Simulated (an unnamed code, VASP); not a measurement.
Two plane-wave programs on BaTiO3

```
CELL_PARAMETERS angstrom
4.01899 0.03545 -0.01171
0.01687 2.86057 2.89146
-0.03357 -2.79369 2.82471
ATOMIC_POSITIONS crystal
Ba 0.97801 0.96779 0.03885
Ti 0.50315 0.49993 0.52119
O 0.07722 0.53200 0.45914
O 0.49475 0.49183 0.00239
O 0.44688 0.00467 0.47465
```

Change from the starting cell: all atoms moved at random (sigma 0.15 Å a component), cell strained at random (sigma 0.01).

Alike in both runs: task single point; functional r2SCAN; k mesh 6 × 6 × 6; occupations gaussian, width 0.05 eV; no spin polarisation; Hubbard terms Ti d U = 4.0 eV.

```csv
,VASP,unnamed code
version,VASP 6.6.1,unnamed code
potentials or method,"VASP PAW PBE potentials, release 64 (Ba_sv, Ti_sv, O)","scalar-relativistic, plane waves, PAW"
plane-wave cutoff (eV),520,500
valence electrons in the cell,40,40
```

The unnamed code gave:

- gap on the k mesh at the Fermi level (eV): 2.94
- least direct gap on the mesh (eV): 3.11
- pressure (GPa): 7.9
- traceless stress, the component that is largest in VASP (GPa): -5.61
- rms of the force components (eV/Å): 1.541

Task: What did VASP give for the same quantities?

Result: gap on the k mesh at the Fermi level (eV): 2.93; least direct gap on the mesh (eV): 3.13; pressure (GPa): 12.4; traceless stress, the component that is largest in VASP (GPa): -6.82; rms of the force components (eV/Å): 1.780.

VASP's potentials were made for PBE, not for r2SCAN. The programs project onto different local orbitals, so the same U acts differently, and such runs can settle in different states. Atom by atom the forces differ by 0.409 eV/Å (rms over components).

Neither program's run includes spin-orbit coupling.

Time and hardware:

|  | VASP | unnamed code |
| --- | --- | --- |
| wall time | not given | 11 s |
| run on | 1 core | 2 threads |
| processor | Intel Xeon Platinum 8375C (Ice Lake) | AMD EPYC 9R45 (Zen 5) |
| launch command | `mpirun -np 1 vasp_std > vasp.out` | `dft run input.yaml --threads 2 --pin off --max-ram 5120MiB --backend cpu --events-out ev --progress --plain --runs-dir out` |

Each time is that of a single run on a shared host, so it is rough. A time includes anything else that the run computed. The unnamed code was a development build.
